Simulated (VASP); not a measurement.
# AgI in VASP: further runs

AgI is run at these levels: r2SCAN, PBE; tasks: single point.

Everything below comes from runs of VASP 6.6.1. Logs are shortened: lines on timing, memory, paths and dates and some standing lists are left out, and cuts for length are marked.

## Step 1: The cell of the first run

The structure is orthorhombic, space group Cmc2_1 (No. 36). Conventional cell: a = 4.628 Å, b = 8.056 Å, c = 7.599 Å, α = 90.00°, β = 90.00°, γ = 90.00°. Within 3.7 Å of Ag (site symmetry m) lie 4 I at 2.84 to 2.85 Å. I (site symmetry m) has 4 Ag at 2.84 to 2.85 Å within 3.7 Å.

## Step 2: Single point, r2SCAN (uniaxial x strain -0.5%)

Input file POSCAR:

```
AgI
1.0
    4.6276173980      0.0000000000      0.0000000000
   -2.3138086990      4.0277730911      0.0000000000
    0.0000000000      0.0000000000      7.5992967090
Ag I
2 2
Direct
    0.3331736915      0.6663473829      0.0002502471
    0.6668263085      0.3336526171      0.5002502471
    0.3342816631      0.6685633263      0.3747497529
    0.6657183369      0.3314366737      0.8747497529
```

Input file INCAR.step1:

```
ALGO = Normal
EDIFF = 1E-5
ENCUT = 550
GGA = PE
GGA_COMPAT = False
ISMEAR = 0
LASPH = True
LCHARG = False
LREAL = False
LWAVE = True
NBANDS = 26
NELM = 120
PREC = Accurate
SIGMA = 0.01
```

Input file INCAR.step2:

```
ALGO = Normal
EDIFF = 1E-6
ENCUT = 550
GGA_COMPAT = False
ISIF = 2
ISMEAR = 0
ISTART = 1
LASPH = True
LCHARG = False
LMIXTAU = True
LREAL = False
LWAVE = False
METAGGA = R2SCAN
NBANDS = 26
NELM = 120
PREC = Accurate
SIGMA = 0.01
```

Input file KPOINTS:

```
k-points
0
Gamma
  6 6 4
```

Potentials or basis: VASP PAW PBE potentials, release 64 (Ag, I).

Command:

```console
$ cat potpaw_PBE.64/Ag/POTCAR potpaw_PBE.64/I/POTCAR > POTCAR
$ cp INCAR.step1 INCAR
$ mpirun -np 1 vasp_std > vasp.out
$ cp INCAR.step2 INCAR
$ mpirun -np 1 vasp_std > vasp.out
```

OUTCAR:

```text
EDIFF = 1E-6
   ENCUT = 550
   ISIF = 2
   ISMEAR = 0
   ISTART = 1
   LASPH = True
   LREAL = False
   METAGGA = R2SCAN
   NELM = 120
   PREC = Accurate

 ion  position               nearest neighbor table
   1  0.333  0.666  0.000-   4 2.84   4 2.84   4 2.84   3 2.85
   2  0.667  0.334  0.500-   3 2.84   3 2.84   3 2.84   4 2.85
   3  0.334  0.669  0.375-   2 2.84   2 2.84   2 2.84   1 2.85
   4  0.666  0.331  0.875-   1 2.84   1 2.84   1 2.84   2 2.85

  LATTYP: Found a base centered orthorhombic cell.
 ALAT       =     4.6276173980
 B/A-ratio  =     1.7407545805
 C/A-ratio  =     1.6421618417

  Lattice vectors:

 A1 = (   2.3138086990,  -4.0277730911,   0.0000000000)
 A2 = (   2.3138086990,   4.0277730911,   0.0000000000)
 A3 = (   0.0000000000,   0.0000000000,   7.5992967090)

Analysis of symmetry for initial positions (statically):
=====================================================================
 Subroutine PRICEL returns:
 Original cell was already a primitive cell.

 Routine SETGRP: Setting up the symmetry group for a
 base centered orthorhombic supercell.

 Subroutine GETGRP returns: Found  4 space group operations
 (whereof  2 operations were pure point group operations)
 out of a pool of  8 trial point group operations.

The static configuration has the point symmetry C_1h.
 The point group associated with its full space group is C_2v.

Analysis of symmetry for dynamics (positions and initial velocities):
=====================================================================
 Subroutine PRICEL returns:
 Original cell was already a primitive cell.

 Routine SETGRP: Setting up the symmetry group for a
 base centered orthorhombic supercell.

 Subroutine GETGRP returns: Found  4 space group operations
 (whereof  2 operations were pure point group operations)
 out of a pool of  8 trial point group operations.

The dynamic configuration has the point symmetry C_1h.
 The point group associated with its full space group is C_2v.

 Subroutine INISYM returns: Found  4 space group operations
 (whereof  2 operations are pure point group operations),
 and found     1 'primitive' translations

----------------------------------------------------------------------------------------

                                     Primitive cell

  volume of cell :     141.6432

  direct lattice vectors                    reciprocal lattice vectors
     4.627617398  0.000000000  0.000000000     0.216093924  0.124138075  0.000000000
    -2.313808699  4.027773091  0.000000000     0.000000000  0.248276151  0.000000000
     0.000000000  0.000000000  7.599296709     0.000000000  0.000000000  0.131591125

  length of vectors
     4.627617398  4.645069081  7.599296709     0.249212451  0.248276151  0.131591125

  position of ions in fractional coordinates (direct lattice)
     0.333173692  0.666347383  0.000250247
     0.666826308  0.333652617  0.500250247
     0.334281663  0.668563326  0.374749753
     0.665718337  0.331436674  0.874749753

  ion indices of the primitive-cell ions
   primitive index   ion index
                 1           1
                 2           2
                 3           3
                 4           4

----------------------------------------------------------------------------------------

 KPOINTS: k-points

Automatic generation of k-mesh.
 Grid dimensions read from file:
 generate k-points for:    6    6    4

 Generating k-lattice:

  Cartesian coordinates                     Fractional coordinates (reciprocal lattice)
     0.036015654  0.020689679  0.000000000     0.166666667  0.000000000  0.000000000
     0.000000000  0.041379358  0.000000000     0.000000000  0.166666667  0.000000000
     0.000000000  0.000000000  0.032897781     0.000000000  0.000000000  0.250000000

  Length of vectors
     0.041535408  0.041379358  0.032897781

  Shift w.r.t. Gamma in fractional coordinates (k-lattice)
     0.000000000  0.000000000  0.000000000

 Subroutine IBZKPT returns following result:
 ===========================================

 Found     39 irreducible k-points:

 Following reciprocal coordinates:
            Coordinates               Weight
  0.000000  0.000000  0.000000      1.000000
  0.166667  0.000000  0.000000      4.000000
  0.333333  0.000000  0.000000      4.000000
  0.500000  0.000000  0.000000      2.000000
  0.000000  0.166667  0.000000      2.000000
  0.166667  0.166667  0.000000      4.000000
[... 16 lines left out ...]
  0.000000  0.333333  0.250000      4.000000
  0.166667  0.333333  0.250000      8.000000
 [... further k-points ...]
   k-points           NKPTS =     39   k-points in BZ     NKDIM =     39   number of bands    NBANDS=     26
   number of dos      NEDOS =    301   number of ions     NIONS =      4
   total plane-waves  NPLWV =  77760
   dimension x,y,z NGX =    36 NGY =   36 NGZ =   60
   dimension x,y,z NGXF=    72 NGYF=   72 NGZF=  120
   ions per type =               2   2
   NGX,Y,Z   is equivalent  to a cutoff of  12.93, 12.88, 13.13 a.u.
   NGXF,Y,Z  is equivalent  to a cutoff of  25.87, 25.77, 26.25 a.u.
 SYSTEM =  unknown system
   PREC   = accura    normal or accurate (medium, high low for compatibility)
   ISTART =      1    job   : 0-new  1-cont  2-samecut
   ICHARG =      0    charge: 1-file 2-atom 10-const
   ISPIN  =      1    spin polarized calculation?
   LNONCOLLINEAR =      F non collinear calculations
   LSORBIT =      F    spin-orbit coupling
   LASPH  =      T    aspherical Exc in radial PAW
   ENCUT  =  550.0 eV  40.42 Ry    6.36 a.u.   8.85  8.88 14.53*2*pi/ulx,y,z
   NELM   =    120;   NELMIN=  2; NELMDL=  0     # of ELM steps
   EDIFF  = 0.1E-05   stopping-criterion for ELM
   LREAL  =      F    real-space projection
   EDIFFG = 0.1E-04   stopping-criterion for IOM
   NSW    =      0    number of steps for IOM
   IBRION =     -1    ionic relax: 0-MD 1-quasi-New 2-CG
   NFREE  =      0    steps in history (QN), initial steepest desc. (CG)
   ISIF   =      2    stress and relaxation
   ISYM   =      2    0-nonsym 1-usesym 2-fastsym
   POTIM  = 0.5000    time-step for ionic-motion
   TEBEG  =    0.0;   TEEND  =   0.0 temperature during run
   PSTRESS=    0.0 pullay stress
   NELECT =      36.0000    total number of electrons
   NUPDOWN=      -1.0000    fix difference up-down
   EMIN   =  10.00;   EMAX   =-10.00  energy-range for DOS
   EFERMI =   0.00;   METHOD = LEGACY
   ISMEAR =     0;   SIGMA  =   0.01  broadening in eV -4-tet -1-fermi 0-gaus
   EFERMI_NEDOS =   21; number of points for ismear=-14 and -15
   IALGO  =     38    algorithm
   IMIX   =      4    mixing-type and parameters
     AMIX     =   0.40;   BMIX     =  1.00
     AMIX_MAG =   1.60;   BMIX_MAG =  1.00
  volume/ion in A,a.u.               =      35.41       238.96
  Fermi-wavevector in a.u.,A,eV,Ry     =   1.036996  1.959638 14.631169  1.075361
  Thomas-Fermi vector in A             =   2.171413
   LORBIT       =      0    0 simple, 1 ext, 2 COOP (PROOUT), +10 PAW based schemes
   METAGGA = R2SCAN    functional components
   LHFCALC =     F    Hartree Fock is set to
   AEXX    =    0.0000 exact exchange contribution
   IVDW    =     0    specifies the selected vdW correction
   LEPSILON=     F    determine dielectric tensor
   LRPA    =     F    only Hartree local field effects (RPA)
 non-spin polarized calculation
 Gauss-broadening in eV      SIGMA  =   0.01
  energy-cutoff  :      550.00
  volume of cell :      141.64
 maximum number of plane-waves:      4170
   NGX = 17   NGY = 17   NGZ = 29

 number of electron      35.9999999 magnetization

 Free energy of the ion-electron system (eV)
  ---------------------------------------------------
  ext. energy  EPLUGINS =         0.00000000
  ---------------------------------------------------
  free energy    TOTEN  =       -93.05235940 eV

  energy without entropy =      -93.05235940  energy(sigma->0) =      -93.05235940

 E-fermi :   2.6041     XC(G=0):  -8.7759

 val. band max:        2.5100918991   @ k =   0.0000   0.0000   0.0000
 cond. band min:       4.3332182699   @ k =   0.0000   0.0000   0.0000
 fundamental gap:      1.8231263709
 Fermi energy:         2.6040565451

 k-point     1 :       0.0000    0.0000    0.0000
  band No.  band energies     occupation
      1     -10.5174      2.00000
      2     -10.2410      2.00000
      3      -1.6100      2.00000
      4      -1.6071      2.00000
      5      -1.6024      2.00000
      6      -1.5100      2.00000
[... 18 lines left out ...]
     25       9.6955      0.00000
     26      10.1139      0.00000

 k-point     2 :       0.1667    0.0000    0.0000
  band No.  band energies     occupation
      1     -10.4574      2.00000
      2     -10.2114      2.00000
      3      -1.6505      2.00000
      4      -1.5697      2.00000
      5      -1.5625      2.00000
      6      -1.4666      2.00000
[... 18 lines left out ...]
     25       9.7384      0.00000
     26      10.2174      0.00000

 k-point     3 :       0.3333    0.0000    0.0000
  band No.  band energies     occupation
      1     -10.3237      2.00000
      2     -10.1606      2.00000
      3      -1.7091      2.00000
      4      -1.5576      2.00000
      5      -1.4806      2.00000
      6      -1.3587      2.00000
[... 18 lines left out ...]
     25      10.2833      0.00000
     26      10.8550      0.00000

 k-point     4 :       0.5000    0.0000    0.0000
  band No.  band energies     occupation
      1     -10.2408      2.00000
      2     -10.1484      2.00000
      3      -1.6958      2.00000
      4      -1.5719      2.00000
      5      -1.4439      2.00000
      6      -1.2564      2.00000
[... 18 lines left out ...]
     25      10.4071      0.00000
     26      12.1874      0.00000
[... 496 lines left out ...]
      1     -10.3321      2.00000
      2     -10.1989      2.00000
      3      -1.6956      2.00000
      4      -1.6193      2.00000
      5      -1.4778      2.00000
      6      -1.4697      2.00000
[... 18 lines left out ...]
     25       9.9969      0.00000
     26      10.5879      0.00000

 k-point    23 :       0.0000    0.3333    0.2500
  band No.  band energies     occupation
      1     -10.3012      2.00000
      2     -10.1863      2.00000
      3      -1.7468      2.00000
      4      -1.6455      2.00000
      5      -1.4447      2.00000
      6      -1.3749      2.00000
[... 18 lines left out ...]
     25      10.0442      0.00000
     26      11.0688      0.00000

 k-point    24 :       0.1667    0.3333    0.2500
  band No.  band energies     occupation
      1     -10.2291      2.00000
      2     -10.1631      2.00000
      3      -1.6717      2.00000
      4      -1.5898      2.00000
      5      -1.4377      2.00000
      6      -1.3254      2.00000
[... 18 lines left out ...]
     25      10.4285      0.00000
     26      11.0770      0.00000

 [... further k-points ...]
[... 5 lines left out ...]
  --------------------------------------------------------------------------------------
  -------------------------------------------------------------------------------------
  Total        0.0648491      0.0196461     -0.0128935      0.0000000      0.0000000      0.0000000
  in kB        0.7335312      0.2222241     -0.1458425      0.0000000      0.0000000      0.0000000
  external PRESSURE =       0.2699709 kB  Pullay stress =       0.0000000 kB

 VOLUME and BASIS-vectors are now :
 -----------------------------------------------------------------------------
  energy-cutoff  :      550.00
  volume of cell :      141.64
      direct lattice vectors                 reciprocal lattice vectors
     4.627617398  0.000000000  0.000000000     0.216093924  0.124138075  0.000000000
    -2.313808699  4.027773091  0.000000000     0.000000000  0.248276151  0.000000000
     0.000000000  0.000000000  7.599296709     0.000000000  0.000000000  0.131591125

 POSITION                                       TOTAL-FORCE (eV/Angst)
 -----------------------------------------------------------------------------------
      0.00000      2.68390      0.00190         0.000000      0.001010      0.003457
      2.31381      1.34388      3.80155         0.000000     -0.001010      0.003457
     -0.00000      2.69282      2.84783         0.000000      0.000679     -0.003457
      2.31381      1.33495      6.64748        -0.000000     -0.000679     -0.003457
 -----------------------------------------------------------------------------------
    total drift:                                0.000000      0.000000     -0.001286

  FREE ENERGIE OF THE ION-ELECTRON SYSTEM (eV)
  ---------------------------------------------------
  free  energy   TOTEN  =       -93.0523593972 eV

  energy  without entropy=      -93.0523593972  energy(sigma->0) =      -93.05235940
```

Wall time 3.8 min (1 thread of Intel Xeon 6975P-C (Granite Rapids), shared host); peak memory 0.38 GiB.

What came out:

| Quantity | Value |
| --- | --- |
| Free energy | -93.0524 eV |
| Pressure | 0.0 GPa |
| Largest force | 0.004 eV/Å |
| Band gap on the k mesh | 1.82 eV |

Forces on the atoms (eV/Å):
```
Ag   0.000  0.001  0.003
Ag   0.000 -0.001  0.003
I    0.000  0.001 -0.003
I    0.000 -0.001 -0.003
```

Levels at points of the mesh, in eV from the valence-band top:
```
           k point  band 16  band 17  band 18  band 19  band 20  band 21
(0.00, 0.00, 0.00)    -0.07    -0.01     0.00     1.82     3.10     6.26
(0.50, 0.00, 0.00)    -1.72    -0.99    -0.69     3.75     3.97     5.11
(0.00, 0.50, 0.00)    -1.71    -1.00    -0.68     3.78     4.00     5.15
(0.00, 0.00, 0.50)    -0.36    -0.35    -0.35     3.10     3.10     6.02
(0.50, 0.00, 0.50)    -1.20    -1.19    -1.19     3.66     3.66     5.27
(0.00, 0.50, 0.50)    -1.19    -1.19    -1.19     3.67     3.67     5.28
```

Caveat: the cell differs from its parent crystal (uniaxial x strain -0.5%); the PAW data sets were made with another functional, which shifts forces and pressure a little; spin-orbit coupling is left out, which moves the levels of the heavy elements.

(Continued in part 2 of 2.)
